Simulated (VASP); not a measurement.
GaAs, 2 atoms in the cell. It takes space group F-43m (No. 216, cubic). Conventional cell: a = 5.603 Å, b = 5.603 Å, c = 5.603 Å, α = 90.00°, β = 90.00°, γ = 90.00°. Ga (site symmetry -43m) has 4 As at 2.43 Å within 3.2 Å. Within 3.2 Å of As (site symmetry -43m) lie 4 Ga at 2.43 Å. 

```yaml
Program: VASP 6.6.1
Task: single point
Functional: LDA
Potentials_or_basis: VASP PAW LDA potentials, release 64 (Ga_d, As)
Cutoff: 500 eV
k_mesh: 12 × 12 × 12
Occupations: gaussian, width 0.02 eV
Spin: no spin polarisation
Dipole_correction: no
Further_INCAR_settings: ALGO = Normal; EDIFF = 1e-06; NBANDS = 16
```

Potentials or basis: VASP PAW LDA potentials, release 64 (Ga_d, As).

Command:

```sh
$ cat potpaw_LDA.64/Ga_d/POTCAR potpaw_LDA.64/As/POTCAR > POTCAR
$ mpirun -np 1 vasp_std > vasp.out
```

Hardware: 1 thread of Intel(R) Xeon(R) Processor (Emerald Rapids), with other jobs on the host.

Question: How long does it take, and how much memory?

Answer: Wall time 42 s on 1 thread of Intel(R) Xeon(R) Processor (Emerald Rapids), with other jobs on the host, peak memory 0.18 GiB. Counts: scf iterations 12, k points 72.
